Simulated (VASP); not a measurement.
# Li in VASP: single point with r2SCAN

Aim: the single point of Li with r2SCAN.

Everything below comes from runs of VASP 6.6.1. Logs are shortened: lines on timing, memory, paths and dates and some standing lists are left out, and cuts for length are marked.

### 1 The cell of the first run

The cell holds a slab with vacuum, 28 atoms: a = 10.470 Å, b = 10.470 Å, c = 14.490 Å, α = 90.00°, β = 90.00°, γ = 90.00°.

### 2 Single point, r2SCAN

POSCAR reads:

```
Li
1.0
   10.4700000000      0.0000000000      0.0000000000
    0.0000000000     10.4700000000      0.0000000000
    0.0000000000      0.0000000000     14.4900000000
Li
28
Direct
    0.0000000000      0.0000000000      0.0690131125
    0.3333333333      0.0000000000      0.0690131125
    0.6666666667      0.0000000000      0.0690131125
    0.0000000000      0.3333333333      0.0690131125
    0.3333333333      0.3333333333      0.0690131125
    0.6666666667      0.3333333333      0.0690131125
    0.0000000000      0.6666666667      0.0690131125
    0.3333333333      0.6666666667      0.0690131125
    0.6666666667      0.6666666667      0.0690131125
    0.1654240688      0.1663595033      0.1948572809
    0.4978859599      0.1665260745      0.2027869565
    0.8348627507      0.1665750716      0.1951536922
    0.1571146132      0.5074389685      0.1867179434
    0.5065861509      0.5053978988      0.1904273982
    0.8338980898      0.5007998090      0.1933590752
    0.1574089780      0.8262382999      0.1869017253
    0.5063931232      0.8280966571      0.1904864734
    0.8337597899      0.8327613181      0.1934538992
    0.0039352436     -0.0016611270      0.3190209110
    0.3239228271     -0.0232170010      0.2980800552
    0.6647625597     -0.0027366762      0.3177651484
    0.0041983763      0.3350505253      0.3187975155
    0.3236394460      0.3565659981      0.2971449275
    0.6650574976      0.3363104107      0.3173379572
    0.0016506208      0.6667416428      0.3172634231
    0.3323686724      0.6664558739      0.3124275362
    0.6646791786      0.6667370583      0.3202420980
    0.4492285578      0.1677667622      0.4122638371
```

INCAR.step1 reads:

```
PREC = Accurate
ENCUT = 520
ISMEAR = 0
SIGMA = 0.15
LREAL = Auto
LASPH = True
NELM = 80
NBANDS = 62
GGA = PE
ALGO = Normal
EDIFF = 1E-4
LWAVE = True
LCHARG = False
```

INCAR.step2 reads:

```
PREC = Accurate
ENCUT = 520
EDIFF = 1E-6
ISMEAR = 0
SIGMA = 0.15
LREAL = Auto
LASPH = True
NELM = 80
ALGO = Normal
ISIF = 2
LWAVE = False
LCHARG = False
METAGGA = R2SCAN
LMIXTAU = True
NBANDS = 62
ISTART = 1
```

KPOINTS reads:

```
regular mesh
0
Gamma
  2 2 1
```

Potentials or basis: VASP PAW PBE potentials, release 64 (Li_sv).

Command:

```sh
> cat potpaw_PBE.64/Li_sv/POTCAR > POTCAR
> cp INCAR.step1 INCAR
> mpirun -np 1 vasp_std > vasp.out
> cp INCAR.step2 INCAR
> mpirun -np 1 vasp_std > vasp.out
```

OUTCAR:

```text
PREC = Accurate
   ENCUT = 520
   EDIFF = 1E-6
   ISMEAR = 0
   LREAL = Auto
   LASPH = True
   NELM = 80
   ISIF = 2
   METAGGA = R2SCAN
   ISTART = 1

 ion  position               nearest neighbor table
   1  0.000  0.000  0.069-
   2  0.333  0.000  0.069-
   3  0.667  0.000  0.069-
   4  0.000  0.333  0.069-
   5  0.333  0.333  0.069-
   6  0.667  0.333  0.069-
[... 20 lines left out ...]
  27  0.665  0.667  0.320-
  28  0.449  0.168  0.412-

  LATTYP: Found a simple tetragonal cell.
 ALAT       =    10.4700000000
 C/A-ratio  =     1.3839541547

  Lattice vectors:

 A1 = (  10.4700000000,   0.0000000000,   0.0000000000)
 A2 = (   0.0000000000,  10.4700000000,   0.0000000000)
 A3 = (   0.0000000000,   0.0000000000,  14.4900000000)

Analysis of symmetry for initial positions (statically):
=====================================================================
 Subroutine PRICEL returns:
 Original cell was already a primitive cell.

 Routine SETGRP: Setting up the symmetry group for a
 simple tetragonal supercell.

 Subroutine GETGRP returns: Found  1 space group operations
 (whereof  1 operations were pure point group operations)
 out of a pool of 16 trial point group operations.

The static configuration has the point symmetry C_1 .

Analysis of symmetry for dynamics (positions and initial velocities):
=====================================================================
 Subroutine PRICEL returns:
 Original cell was already a primitive cell.

 Routine SETGRP: Setting up the symmetry group for a
 simple tetragonal supercell.

 Subroutine GETGRP returns: Found  1 space group operations
 (whereof  1 operations were pure point group operations)
 out of a pool of 16 trial point group operations.

The dynamic configuration has the point symmetry C_1 .

 Subroutine INISYM returns: Found  1 space group operations
 (whereof  1 operations are pure point group operations),
 and found     1 'primitive' translations

----------------------------------------------------------------------------------------

                                     Primitive cell

  volume of cell :    1588.4068
[... 119 lines left out ...]
   NELM   =     80;   NELMIN=  2; NELMDL=  0     # of ELM steps
   EDIFF  = 0.1E-05   stopping-criterion for ELM
   LREAL  =      T    real-space projection
   EDIFFG = 0.1E-04   stopping-criterion for IOM
   NSW    =      0    number of steps for IOM
   IBRION =     -1    ionic relax: 0-MD 1-quasi-New 2-CG
   NFREE  =      0    steps in history (QN), initial steepest desc. (CG)
   ISIF   =      2    stress and relaxation
   ISYM   =      2    0-nonsym 1-usesym 2-fastsym
   POTIM  = 0.5000    time-step for ionic-motion
   TEBEG  =    0.0;   TEEND  =   0.0 temperature during run
   PSTRESS=    0.0 pullay stress
   NELECT =      84.0000    total number of electrons
   NUPDOWN=      -1.0000    fix difference up-down
   EMIN   =  10.00;   EMAX   =-10.00  energy-range for DOS
   EFERMI =   0.00;   METHOD = LEGACY
   ISMEAR =     0;   SIGMA  =   0.15  broadening in eV -4-tet -1-fermi 0-gaus
   EFERMI_NEDOS =   21; number of points for ismear=-14 and -15
   IALGO  =     38    algorithm
   IMIX   =      4    mixing-type and parameters
     AMIX     =   0.40;   BMIX     =  1.00
     AMIX_MAG =   1.60;   BMIX_MAG =  1.00
  volume/ion in A,a.u.               =      56.73       382.82
  Fermi-wavevector in a.u.,A,eV,Ry     =   0.614489  1.161216  5.137513  0.377597
  Thomas-Fermi vector in A             =   1.671517
   LORBIT       =      0    0 simple, 1 ext, 2 COOP (PROOUT), +10 PAW based schemes
   METAGGA = R2SCAN    functional components
   LHFCALC =     F    Hartree Fock is set to
   AEXX    =    0.0000 exact exchange contribution
   IVDW    =     0    specifies the selected vdW correction
   LEPSILON=     F    determine dielectric tensor
   LRPA    =     F    only Hartree local field effects (RPA)
 non-spin polarized calculation
 Gauss-broadening in eV      SIGMA  =   0.15
  energy-cutoff  :      520.00
  volume of cell :     1588.41
 maximum number of plane-waves:     42901
 NGX is ok and might be reduce to    80

 number of electron      84.0000014 magnetization

 Free energy of the ion-electron system (eV)
  ---------------------------------------------------
  ext. energy  EPLUGINS =         0.00000000
  ---------------------------------------------------
  free energy    TOTEN  =       -60.08719759 eV

  energy without entropy =      -59.95245321  energy(sigma->0) =      -60.01982540

 E-fermi :  -1.5012     XC(G=0):  -3.8215

 val. band max:       -1.5048648280   @ k =   0.0000   0.5000   0.0000
 cond. band min:      -1.3215513446   @ k =   0.0000   0.0000   0.0000
 fundamental gap:      0.1833134834
 Fermi energy:        -1.5011982832

 k-point     1 :       0.0000    0.0000    0.0000
  band No.  band energies     occupation
      1     -51.0278      2.00000
      2     -50.4025      2.00000
      3     -50.4004      2.00000
      4     -50.3992      2.00000
      5     -50.3988      2.00000
      6     -50.3963      2.00000
[... 217 lines left out ...]
     53      -0.3878      0.00000
     54      -0.3719      0.00000
 [bands above 54 left out]

------------------------ aborting loop because EDIFF is reached ----------------------------------------

  FORCE on cell =-STRESS in cart. coord.  units (eV):
  Direction    XX          YY          ZZ          XY          YZ          ZX
  --------------------------------------------------------------------------------------
  -------------------------------------------------------------------------------------
  Total       -6.9312711     -6.3983296     -0.5434429      0.0343302      0.0502668      0.2307140
  in kB       -6.9913609     -6.4537991     -0.5481542      0.0346278      0.0507026      0.2327142
  external PRESSURE =      -4.6644380 kB  Pullay stress =       0.0000000 kB

 VOLUME and BASIS-vectors are now :
 -----------------------------------------------------------------------------
  energy-cutoff  :      520.00
  volume of cell :     1588.41
      direct lattice vectors                 reciprocal lattice vectors
    10.470000000  0.000000000  0.000000000     0.095510984  0.000000000  0.000000000
     0.000000000 10.470000000  0.000000000     0.000000000  0.095510984  0.000000000
     0.000000000  0.000000000 14.490000000     0.000000000  0.000000000  0.069013112

 POSITION                                       TOTAL-FORCE (eV/Angst)
 -----------------------------------------------------------------------------------
      0.00000      0.00000      1.00000        -0.006164      0.015002      0.012602
      3.49000      0.00000      1.00000         0.025958     -0.025581      0.007159
      6.98000      0.00000      1.00000        -0.020636      0.022431     -0.005301
      0.00000      3.49000      1.00000        -0.006238      0.009072     -0.027247
      3.49000      3.49000      1.00000        -0.010071      0.018644      0.049522
      6.98000      3.49000      1.00000         0.011989     -0.020276      0.041724
[... 20 lines left out ...]
      6.95919      6.98074      4.64031        -0.016800      0.012535     -0.019561
      4.70342      1.75652      5.97370         0.027923     -0.021470      0.039243
 -----------------------------------------------------------------------------------
    total drift:                               -0.092622     -0.010805     -0.002848

  FREE ENERGIE OF THE ION-ELECTRON SYSTEM (eV)
  ---------------------------------------------------
  free  energy   TOTEN  =       -60.0871975913 eV

  energy  without entropy=      -59.9524532139  energy(sigma->0) =      -60.01982540
```

It took 1.7 h on 1 thread of AMD EPYC 7R13, shared host; peak memory 1.5 GiB.

What came out:

```
Free energy            : -60.0872 eV
Largest force          : 0.182 eV/Å
Band gap on the k mesh : zero (bands 42 and 43 overlap by 0.18 eV)
```

Forces in eV/Å, atoms in the order of the input:
```
Li  -0.006  0.015  0.013
Li   0.026 -0.026  0.007
Li  -0.021  0.022 -0.005
Li  -0.006  0.009 -0.027
Li  -0.010  0.019  0.050
Li   0.012 -0.020  0.042
Li  -0.077 -0.028 -0.163
Li   0.014  0.003  0.041
Li   0.047 -0.003 -0.043
Li  -0.023  0.038 -0.059
Li  -0.005 -0.017  0.043
Li   0.019  0.017 -0.057
Li   0.029  0.023  0.018
Li   0.016 -0.032  0.047
Li   0.010  0.028  0.025
Li   0.021  0.010  0.008
Li   0.014 -0.001 -0.049
Li   0.026  0.007  0.033
Li  -0.040 -0.034  0.024
Li  -0.035  0.029  0.010
Li  -0.014  0.002  0.016
Li  -0.030 -0.051  0.021
Li  -0.035  0.015  0.044
Li   0.002  0.002  0.002
Li   0.031 -0.014 -0.034
Li   0.025 -0.005 -0.023
Li  -0.017  0.013 -0.020
Li   0.028 -0.021  0.039
```

Levels at points of the mesh, in eV from the Fermi level:
```
           k point  band 39  band 40  band 41  band 42  band 43  band 44  band 45  band 46
(0.00, 0.00, 0.00)    -0.54    -0.37    -0.36    -0.30     0.18     0.72     0.74     0.81
(0.50, 0.00, 0.00)    -0.20    -0.11    -0.05    -0.01     0.36     0.41     0.44     0.49
(0.00, 0.50, 0.00)    -0.19    -0.09    -0.08     0.00     0.35     0.41     0.46     0.48
(0.50, 0.50, 0.00)    -0.38    -0.37    -0.25    -0.21    -0.18    -0.15     0.55     0.75
```

Caveat: the cutoff is under 1.25 times the usual one of these potentials, so pressure, stress and relaxed cells hold a basis-set (Pulay) error; there is no dipole correction, which matters where the two faces differ; the PAW data sets were made with another functional, which shifts forces and pressure a little.

The gap in the log of VASP goes by the Fermi energy; the results here count the filled bands.